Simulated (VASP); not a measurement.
Wanted: the native input for a VASP 6.6.1 run.

```yaml
Task: single point
Functional: PBE
Potentials_or_basis: VASP PAW PBE potentials, release 64 (Sn_d, Se)
Cutoff: 520 eV
k_mesh: 12 × 12 × 1
Occupations: fermi-dirac, width 0.02 eV
Spin: no spin polarisation
Dipole_correction: yes
Further_INCAR_settings: ALGO = Normal; EDIFF = 1e-06; NBANDS = 20
```

The structure of SnSe2 lies in POSCAR:

```
SnSe2
1.0
    3.7599058593      0.0000000000      0.0000000000
   -1.8799529297      3.2561739900      0.0000000000
    0.0000000000      0.0000000000     30.5319178408
Sn Se
1 2
Direct
    0.3333333333      0.6666666667      0.2947734907
    0.6666666667      0.3333333333      0.3505996311
    0.6666666667      0.3333333333      0.2389473503
```

These files were run (other wordings do the same):

INCAR

```
SYSTEM = SnSe2
ALGO     = Normal         ! electronic algorithm
DIPOL    = 0.5 0.5 0.295
EDIFF    = 1E-6           ! SCF threshold, eV
ENCUT    = 520            ! plane-wave cutoff, eV
GGA      = PE             ! functional
IDIPOL   = 3            
ISIF     = 2              ! what is computed and relaxed
ISMEAR   = -1             ! smearing method
LASPH    = .True.         ! aspherical terms in the spheres
LCHARG   = .True.         ! write CHGCAR
LDIPOL   = .True.       
LELF     = .True.         ! ELF
LREAL    = .False.        ! projectors in reciprocal space
LVACPOTAV= .True.       
LVHAR    = .True.       
LWAVE    = .False.        ! write WAVECAR
NBANDS   = 20             ! bands
NELM     = 60             ! most SCF steps
PREC     = Accurate       ! precision mode
SIGMA    = 0.02           ! smearing width, eV
```

KPOINTS

```
k-points
0
Gamma
  12 12 1
  0 0 0
```

Potentials or basis: VASP PAW PBE potentials, release 64 (Sn_d, Se).

The run is started by

```bash
$ cat potpaw_PBE.64/Sn_d/POTCAR potpaw_PBE.64/Se/POTCAR > POTCAR
$ mpirun -np 1 vasp_std > vasp.out
```

It gave:

The largest force is 0.308 eV/Å. The band gap on the k mesh is 0.05 eV (least direct gap 0.55 eV).

Caveat: semilocal functionals underestimate gaps, and a narrow one can read as zero; spin-orbit coupling is left out, which moves the levels of the heavy elements.

It took 6.7 min on 1 thread of Intel(R) Xeon(R) Platinum 8259CL CPU @ 2.50GHz (Skylake/Cascade Lake), on a shared host, peak memory 0.53 GiB.
